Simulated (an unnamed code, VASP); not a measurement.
**Two plane-wave programs on CoSi**

```
Co Si
1.0
     2.61682    0.00000    0.00000
     0.00000    5.23365    0.00000
     0.00000    0.00000    3.13582
Co Si
2 2
Direct
  0.00000 0.00000 0.00000
  0.00000 0.50000 0.00000
  0.50000 0.25000 0.50000
  0.50000 0.75000 0.50000
```

Alike in both runs: task single point; functional PBE; k mesh 16 × 8 × 14; occupations gaussian, width 0.1 eV; collinear spin.

|  | VASP | unnamed code |
| --- | --- | --- |
| version | VASP 6.6.1 | unnamed code |
| potentials or method | VASP PAW PBE potentials, release 64 (Co, Si) | scalar-relativistic, plane waves, PAW |
| plane-wave cutoff (eV) | 520 | 420 |
| valence electrons in the cell | 26 | 42 |

VASP gave:

```
gap on the k mesh at the Fermi level (eV)                     : none
pressure (GPa)                                                : 0.0
net moment per atom (μB)                                      : 0.00
size of the moment on the site where the two differ most (μB) : 0.12
```

Problem. Estimate the unnamed code's values.

Solution. gap on the k mesh at the Fermi level (eV): none; pressure (GPa): 0.1; net moment per atom (μB): 0.00; size of the moment on the site where the two differ most (μB): 0.13.

Site moments also hang on the region over which each program counts them. A gap of «none» marks a metal or a gap that the smearing closes. With one functional, cell and mesh, what is left measures potentials, basis and numerics. VASP's potentials hold 26 valence electrons a cell and the unnamed code's 42, so a difference there can come from the potentials and not from the codes. The unnamed code's warnings: seeded moment not kept.

How long it took:

|  | VASP | unnamed code |
| --- | --- | --- |
| wall time | not given | 67 s |
| run on | 1 core | 1 thread |
| processor | virtual AMD Turin | Arm Neoverse V1 |
| launch command | `mpirun -np 1 vasp_std > vasp.out` | `dft run input.yaml --threads 1 --pin off --max-ram 2560MiB --backend cpu --events-out ev --progress --plain --runs-dir out` |

Each run was timed once on a host shared with other jobs, which can slow it. A time includes anything else that the run computed. The unnamed code was a development build. These times show the scale of the cost.
